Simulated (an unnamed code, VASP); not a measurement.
## Two plane-wave programs on MnO2

```
Mn O
1.0
     4.42606    0.00000    0.00000
     0.00000    4.42606    0.00000
     0.00000    0.00000    2.90948
Mn O
2 4
Direct
  0.00000 0.00000 0.00000
  0.50000 0.50000 0.50000
  0.30400 0.30400 0.00000
  0.69600 0.69600 0.00000
  0.80400 0.19600 0.50000
  0.19600 0.80400 0.50000
```

Alike in both runs: task single point; functional PBEsol; k mesh 5 × 5 × 8; collinear spin; Hubbard terms Mn d U = 3.6 eV.

|  | VASP | unnamed code |
| --- | --- | --- |
| version | VASP 6.6.1 | unnamed code |
| potentials or method | VASP PAW PBE potentials, release 64 (Mn_pv, O), cutoff 600 eV | PAW plane waves |
| occupations | fermi-dirac, width 0.1 eV | fermi-dirac |
| valence electrons in the cell | 50 | 54 |

```tsv
	VASP	unnamed code	unnamed code less VASP
pressure (GPa)	-3.4	-3.7	-0.23
traceless stress, the component that is largest in VASP (GPa)	-0.44	-0.15	+0.287
rms of the force components (eV/Å)	0.118	0.127	+0.0081
net moment per atom (μB)	1.01	1.01	-0.002
size of the moment on the site where the two differ most (μB)	3.07	2.71	-0.355
```

VASP's potentials were made for PBE, not for PBEsol. Site moments also hang on the region over which each program counts them. The programs project onto different local orbitals, so the same U acts differently, and such runs can settle in different states. Atom by atom the forces differ by 0.008 eV/Å (rms over components). VASP's potentials hold 50 valence electrons a cell and the unnamed code's 54, so a difference there can come from the potentials and not from the codes. The unnamed code's warnings: filled band counts differ across k points, stability check not made.
